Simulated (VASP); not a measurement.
Set up this calculation in VASP 6.6.1, as the native input.

```yaml
Task: single point
Functional: r2SCAN
Potentials_or_basis: VASP PAW PBE potentials, release 64 (Cu, O)
Cutoff: 520 eV
k_mesh: 10 × 10 × 5
Occupations: fermi-dirac, width 0.05 eV
Spin: no spin polarisation
Dipole_correction: no
Further_INCAR_settings: ALGO = Normal; EDIFF = 1e-06; NBANDS = 25
```

CuO:

```xyz
4
Lattice="2.3602 -1.7247 0.0000 2.3602 1.7247 0.0000 -0.8662 0.0000 5.0929" Properties=species:S:1:pos:R:3 pbc="T T T"
Cu    1.1801    0.8513    0.0000
Cu    0.7470   -0.8513    2.5465
O     2.0861   -0.2860    1.2921
O     1.6530    0.2860    3.8386
```

These files were run (other wordings do the same):

POSCAR

```
CuO
1.0
    2.3601776944     -1.7247471694      0.0000000000
    2.3601776944      1.7247471694      0.0000000000
   -0.8662490821      0.0000000000      5.0929466782
Cu O
2 2
Direct
    0.0032000000      0.4968000000      0.0000000000
    0.4968000000      0.0032000000      0.5000000000
    0.5714000000      0.4056000000      0.2537000000
    0.4056000000      0.5714000000      0.7537000000
```

INCAR.step1

```
PREC = Accurate ; ENCUT = 520
ISMEAR = -1 ; SIGMA = 0.05
LREAL = F ; LASPH = T
NELM = 80 ; NBANDS = 25
GGA = PE ; ALGO = Normal
EDIFF = 1E-4 ; LWAVE = T
LCHARG = F
```

INCAR.step2

```
PREC = Accurate ; ENCUT = 520
EDIFF = 1E-6 ; ISMEAR = -1
SIGMA = 0.05 ; LREAL = F
LASPH = T ; NELM = 80
ALGO = Normal ; ISIF = 2
LWAVE = F ; LCHARG = F
METAGGA = R2SCAN ; LMIXTAU = T
NBANDS = 25 ; ISTART = 1
```

KPOINTS

```
Automatic mesh
0
Gamma
  10 10 5
```

Potentials or basis: VASP PAW PBE potentials, release 64 (Cu, O).

Command:

```sh
$ cat potpaw_PBE.64/Cu/POTCAR potpaw_PBE.64/O/POTCAR > POTCAR
$ cp INCAR.step1 INCAR
$ mpirun -np 1 vasp_std > vasp.out
$ cp INCAR.step2 INCAR
$ mpirun -np 1 vasp_std > vasp.out
```

Results of the run:

The pressure is -3.8 GPa, the largest force is 0.722 eV/Å and the band gap on the k mesh is zero (bands 17 and 18 overlap by 0.59 eV).

Caveat: the cell stands under tension; the PAW data sets were made with another functional, which shifts forces and pressure a little; semilocal functionals often make such compounds metallic where correlation or magnetic order opens a gap, which also shifts bond lengths.

It took 10 min on 1 thread of Intel Xeon 8259CL, with other jobs on the host, peak memory 0.26 GiB.
